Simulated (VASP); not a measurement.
# HCl in VASP: a series of runs

Runs on HCl. Level: LDA. Tasks: relaxation of cell and atoms, single point.

Everything below comes from runs of VASP 6.6.1. Logs are shortened: lines on timing, memory, paths and dates and some standing lists are left out, and cuts for length are marked.

**1. The cell of the first run**

The typed cell holds 2 atoms: a = 3.568 Å, b = 3.568 Å, c = 3.568 Å, α = 119.27°, β = 119.28°, γ = 91.26°.

**2. Relaxation of cell and atoms, LDA, target pressure 30 GPa, at which the enthalpy is minimised**

INCAR

```
  PREC = Accurate
  ENCUT = 500
  EDIFF = 1E-7
  ISMEAR = 0
  SIGMA = 0.01
  LREAL = F
  LASPH = T
  NELM = 120
  ALGO = Normal
  ISIF = 3
  LWAVE = F
  LCHARG = F
  GGA = CA
  IBRION = 2
  NSW = 80
  EDIFFG = -0.001
  PSTRESS = 300.0
  GGA_COMPAT = F
  NELMIN = 4
```

KPOINTS

```
Automatic mesh
0
Gamma
  10 10 10
```

POSCAR

```
HCl
1.0
   -1.8037776784      1.8035689306      2.4953680971
    1.8037776784     -1.8035689306      2.4953680971
    1.8037776784      1.8035689306     -2.4953680971
H Cl
1 1
Direct
    0.7029663459      0.7029663459      0.0000000000
    0.9650336541      0.9650336541      0.0000000000
```

Potentials or basis: VASP PAW LDA potentials, release 64 (H, Cl).

Started as:

```
$ cat potpaw_LDA.64/H/POTCAR potpaw_LDA.64/Cl/POTCAR > POTCAR
$ mpirun -np 1 vasp_std > vasp.out
```

OUTCAR:

```text
PREC = Accurate
   ENCUT = 500
   EDIFF = 1E-7
   ISMEAR = 0
   LREAL = F
   LASPH = T
   NELM = 120
   ISIF = 3
   GGA = CA
   IBRION = 2
   NSW = 80
   EDIFFG = -0.001
   PSTRESS = 300.0
   NELMIN = 4

 ion  position               nearest neighbor table
   1  0.703  0.703  0.000-   2 1.31
   2  0.965  0.965  0.000-   1 1.31

  LATTYP: Found a body centered orthorhombic cell.
 ALAT       =     3.6071378612
 B/A-ratio  =     1.0001157415
 C/A-ratio  =     1.3835723463

  Lattice vectors:

 A1 = (   1.8037776784,  -1.8035689306,  -2.4953680971)
 A2 = (  -1.8037776784,   1.8035689306,  -2.4953680971)
 A3 = (   1.8037776784,   1.8035689306,   2.4953680971)

Analysis of symmetry for initial positions (statically):
=====================================================================
 Subroutine PRICEL returns:
 Original cell was already a primitive cell.

 Routine SETGRP: Setting up the symmetry group for a
 body centered orthorhombic supercell.

 Subroutine GETGRP returns: Found  4 space group operations
 (whereof  4 operations were pure point group operations)
 out of a pool of  8 trial point group operations.

The static configuration has the point symmetry C_2v.

Analysis of symmetry for dynamics (positions and initial velocities):
=====================================================================
 Subroutine PRICEL returns:
 Original cell was already a primitive cell.

 Routine SETGRP: Setting up the symmetry group for a
 body centered orthorhombic supercell.

 Subroutine GETGRP returns: Found  4 space group operations
 (whereof  4 operations were pure point group operations)
 out of a pool of  8 trial point group operations.

The dynamic configuration has the point symmetry C_2v.

 Subroutine INISYM returns: Found  4 space group operations
 (whereof  4 operations are pure point group operations),
 and found     1 'primitive' translations

----------------------------------------------------------------------------------------

                                     Primitive cell

  volume of cell :      32.4721

  direct lattice vectors                    reciprocal lattice vectors
    -1.803777678  1.803568931  2.495368097     0.000000000  0.277228107  0.200371240
     1.803777678 -1.803568931  2.495368097     0.277196024  0.000000000  0.200371240
     1.803777678  1.803568931 -2.495368097     0.277196024  0.277228107  0.000000000

  length of vectors
     3.568380128  3.568380128  3.568380128     0.342058558  0.342032556  0.392037063

[... 61 lines left out ...]
 [... further k-points ...]
   k-points           NKPTS =    171   k-points in BZ     NKDIM =    171   number of bands    NBANDS=      8
   number of dos      NEDOS =    301   number of ions     NIONS =      2
   total plane-waves  NPLWV =  21952
   dimension x,y,z NGX =    28 NGY =   28 NGZ =   28
   dimension x,y,z NGXF=    56 NGYF=   56 NGZF=   56
   ions per type =               1   1
   NGX,Y,Z   is equivalent  to a cutoff of  13.04, 13.04, 13.04 a.u.
   NGXF,Y,Z  is equivalent  to a cutoff of  26.09, 26.09, 26.09 a.u.
 SYSTEM =  unknown system
   PREC   = accura    normal or accurate (medium, high low for compatibility)
   ISTART =      0    job   : 0-new  1-cont  2-samecut
   ICHARG =      2    charge: 1-file 2-atom 10-const
   ISPIN  =      1    spin polarized calculation?
   LNONCOLLINEAR =      F non collinear calculations
   LSORBIT =      F    spin-orbit coupling
   LASPH  =      T    aspherical Exc in radial PAW
   ENCUT  =  500.0 eV  36.75 Ry    6.06 a.u.   6.51  6.51  6.51*2*pi/ulx,y,z
   NELM   =    120;   NELMIN=  4; NELMDL= -5     # of ELM steps
   EDIFF  = 0.1E-06   stopping-criterion for ELM
   LREAL  =      F    real-space projection
   EDIFFG = -.1E-02   stopping-criterion for IOM
   NSW    =     80    number of steps for IOM
   IBRION =      2    ionic relax: 0-MD 1-quasi-New 2-CG
   NFREE  =      1    steps in history (QN), initial steepest desc. (CG)
   ISIF   =      3    stress and relaxation
   ISYM   =      2    0-nonsym 1-usesym 2-fastsym
   POTIM  = 0.5000    time-step for ionic-motion
   TEBEG  =    0.0;   TEEND  =   0.0 temperature during run
   PSTRESS=  300.0 pullay stress
   NELECT =       8.0000    total number of electrons
   NUPDOWN=      -1.0000    fix difference up-down
   EMIN   =  10.00;   EMAX   =-10.00  energy-range for DOS
   EFERMI =   0.00;   METHOD = LEGACY
   ISMEAR =     0;   SIGMA  =   0.01  broadening in eV -4-tet -1-fermi 0-gaus
   EFERMI_NEDOS =   21; number of points for ismear=-14 and -15
   IALGO  =     38    algorithm
   IMIX   =      4    mixing-type and parameters
     AMIX     =   0.40;   BMIX     =  1.00
     AMIX_MAG =   1.60;   BMIX_MAG =  1.00
  volume/ion in A,a.u.               =      16.24       109.57
  Fermi-wavevector in a.u.,A,eV,Ry     =   1.026285  1.939398 14.330488  1.053261
  Thomas-Fermi vector in A             =   2.160170
   LORBIT       =      0    0 simple, 1 ext, 2 COOP (PROOUT), +10 PAW based schemes
   GGA     = CA    functional components
   LHFCALC =     F    Hartree Fock is set to
   AEXX    =    0.0000 exact exchange contribution
   IVDW    =     0    specifies the selected vdW correction
   LEPSILON=     F    determine dielectric tensor
   LRPA    =     F    only Hartree local field effects (RPA)
 conjugate gradient relaxation of ions
 non-spin polarized calculation
 Gauss-broadening in eV      SIGMA  =   0.01
  energy-cutoff  :      500.00
  volume of cell :       32.47
 maximum number of plane-waves:       849
 NGX is ok and might be reduce to    28

--------------------------------------- Ionic step        1  -------------------------------------------

 number of electron       8.0000001 magnetization

 Free energy of the ion-electron system (eV)
  ---------------------------------------------------
  ext. energy  EPLUGINS =         0.00000000
  ---------------------------------------------------
  free energy    TOTEN  =        -6.62599659 eV

  energy without entropy =       -6.62599659  energy(sigma->0) =       -6.62599659

 E-fermi :  -0.8072     XC(G=0):  -8.5979

 val. band max:       -0.9128368436   @ k =   0.0000   0.0000   0.0000
 cond. band min:       3.6438020722   @ k =   0.5000   0.5000   0.5000
 fundamental gap:      4.5566389158
 Fermi energy:        -0.8072253705
[... 646 lines left out ...]
  energy  without entropy=       -5.9483296936  energy(sigma->0) =       -5.94832969

  enthalpy is  TOTEN    =        -1.7383141628 eV   P V=        4.2100155308

[... ionic steps 4 to 16 ...]

--------------------------------------- Ionic step       17  -------------------------------------------

 number of electron       8.0000000 magnetization

------------------------ aborting loop because EDIFF is reached ----------------------------------------
[... 71 lines left out ...]
--------------------------------------- Ionic step       19  -------------------------------------------

 number of electron       8.0000000 magnetization

 Free energy of the ion-electron system (eV)
  ---------------------------------------------------
  ext. energy  EPLUGINS =         0.00000000
  ---------------------------------------------------
  free energy    TOTEN  =        -5.90711016 eV

  energy without entropy =       -5.90711016  energy(sigma->0) =       -5.90711016

 E-fermi :   5.5190     XC(G=0): -11.1257

 val. band max:        5.4131185661   @ k =   0.0000   0.0000   0.0000
 cond. band min:       6.6715037411   @ k =   0.5000   0.5000   0.5000
 fundamental gap:      1.2583851750
 Fermi energy:         5.5190377985
[... 297 lines left out ...]
  energy  without entropy=       -5.9071101575  energy(sigma->0) =       -5.90711016

  enthalpy is  TOTEN    =        -2.3819816302 eV   P V=        3.5251285274

 reached required accuracy - stopping structural energy minimisation
```

OSZICAR:

```text
N       E                     dE             d eps       ncg     rms          rms(c)
DAV:   1     0.207871661190E+02    0.20787E+02   -0.35323E+03  2752   0.789E+02
DAV:   2    -0.606200281028E+01   -0.26849E+02   -0.26148E+02  3952   0.115E+02
DAV:   3    -0.676995853124E+01   -0.70796E+00   -0.70796E+00  3288   0.230E+01
DAV:   4    -0.677270213945E+01   -0.27436E-02   -0.27436E-02  4360   0.159E+00
[... 152 lines left out ...]
       N       E                     dE             d eps       ncg     rms          rms(c)
DAV:   1    -0.590711678604E+01    0.14587E-02   -0.24019E-04  2768   0.119E-01    0.160E-02
DAV:   2    -0.590711121192E+01    0.55741E-05   -0.14971E-05  2896   0.303E-02    0.626E-03
DAV:   3    -0.590711019367E+01    0.10183E-05   -0.41651E-06  3208   0.140E-02    0.427E-03
DAV:   4    -0.590711015751E+01    0.36155E-07   -0.61708E-08  1728   0.214E-03
  19 F= -.23819816E+01 E0= -.23819816E+01  d E =-.156608E-05
```

CONTCAR:

```text
HCl
   1.00000000000000
    -1.4880402076946435    1.4880945677729658    2.1254901413297738
     1.4880402076946435   -1.4880945677729658    2.1254901413297738
     1.4880402076946435    1.4880945677729658   -2.1254901413297738
  H               Cl
     1     1
Direct
     0.6801366791273576    0.6801366791273576    0.0000000000000000
     0.9878633208726416    0.9878633208726416    0.0000000000000000

  0.00000000E+00  0.00000000E+00  0.00000000E+00
  0.00000000E+00  0.00000000E+00  0.00000000E+00
```

Wall time 4.1 min (1 thread of Intel Xeon (Emerald Rapids), shared host); peak memory 0.17 GiB.

Results:

* Free energy: -5.9071 eV
* Relaxed volume: 9.41 Å³/atom
* Relaxed cell: a = 2.991 Å, b = 2.991 Å, c = 2.991 Å, α = 120.33°, β = 120.33°, γ = 89.43°
* Space group after relaxing (to 0.1 Å): I4mm (No. 107)
* Energy change on relaxing (the run minimises the enthalpy): +359.4 meV/atom
* Ionic steps: 19
* Pressure after relaxing: 30.0 GPa
* Band gap on the k mesh: 1.26 eV (least direct gap 3.85 eV)

Step by step:
| step | energy change (eV) | largest force (eV/Å) | pressure (GPa) | volume (Å³) |
| --- | --- | --- | --- | --- |
| 1 | 0.0000 | 0.0806 | -0.32 | 32.47 |
| 2 | 1.2673 | 9.0754 | 48.09 | 20.07 |
| 3 | 0.6777 | 6.2062 | 29.23 | 22.48 |
| 4 | 0.7467 | 1.9973 | 35.37 | 19.02 |
| 5 | 0.9078 | 1.0939 | 40.20 | 18.02 |
| 6 | 0.8912 | 1.1658 | 39.70 | 18.11 |
| 7 | 0.7197 | 0.4286 | 31.37 | 18.85 |
| 8 | 0.6832 | 0.2607 | 29.48 | 19.04 |
| 9 | 0.6980 | 0.1662 | 29.73 | 18.95 |
| 10 | 0.7233 | 0.0192 | 30.17 | 18.81 |
| 11 | 0.7220 | 0.0266 | 30.15 | 18.82 |
| 12 | 0.7214 | 0.0234 | 30.11 | 18.82 |
| 13 | 0.7199 | 0.0138 | 30.05 | 18.82 |
| 14 | 0.7173 | 0.0047 | 29.91 | 18.84 |
| 15 | 0.7139 | 0.0392 | 29.69 | 18.85 |
| 16 | 0.7157 | 0.0172 | 29.82 | 18.84 |
| 17 | 0.7221 | 0.0572 | 30.33 | 18.81 |
| 18 | 0.7174 | 0.0031 | 29.96 | 18.83 |
| 19 | 0.7189 | 0.0005 | 30.00 | 18.83 |

Final structure:
```
H Cl
1.0
    -1.48804    1.48809    2.12549
     1.48804   -1.48809    2.12549
     1.48804    1.48809   -2.12549
H Cl
1 1
Direct
  0.68014 0.68014 0.00000
  0.98786 0.98786 0.00000
```

Caveat: the cell is relaxed towards a set pressure, so the run minimises the enthalpy, not the energy; the volume moved by over 15 % at a fixed basis, so the end points are rough. A k mesh can miss the band edges.

[end of part 1 of 2]
